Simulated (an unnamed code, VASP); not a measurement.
## MnSb in VASP and in the unnamed code

```xyz
4
Lattice="4.1400 0.0000 0.0000 -2.0700 3.5853 0.0000 0.0000 0.0000 5.7900" Properties=species:S:1:pos:R:3 pbc="T T T"
Sb    0.0000    2.3902    1.4475
Sb    2.0700    1.1951    4.3425
Mn    0.0000    0.0000    0.0000
Mn    0.0000    0.0000    2.8950
```

Change from the starting cell: moments +- scaled by 0.5, plain SCF.

Alike in both runs: task single point; functional PBE; k mesh 8 × 8 × 5; occupations fermi-dirac, width 0.05 eV; collinear spin.

|  | VASP | unnamed code |
| --- | --- | --- |
| version | VASP 6.6.1 | unnamed code |
| potentials or method | VASP PAW PBE potentials, release 64 (Sb, Mn_pv) | PAW, plane waves, scalar-relativistic |
| plane-wave cutoff (eV) | 520 | 420 |
| valence electrons in the cell | 36 | 60 |

The unnamed code gave:

* pressure (GPa): -3.5
* traceless stress, the component that is largest in VASP (GPa): -0.26
* net moment per atom (μB): 0.00
* size of the moment on the site where the two differ most (μB): 3.36

Question: Estimate VASP's values.

Answer: Pressure (GPa): -3.6; traceless stress, the component that is largest in VASP (GPa): -0.25; net moment per atom (μB): 0.00; size of the moment on the site where the two differ most (μB): 3.33.

Site moments also hang on the region over which each program counts them. The functional is the same, so the differences come from potentials, cutoffs and numerics. VASP's potentials hold 36 valence electrons a cell and the unnamed code's 60, so a difference there can come from the potentials and not from the codes.

Neither program's run includes spin-orbit coupling.
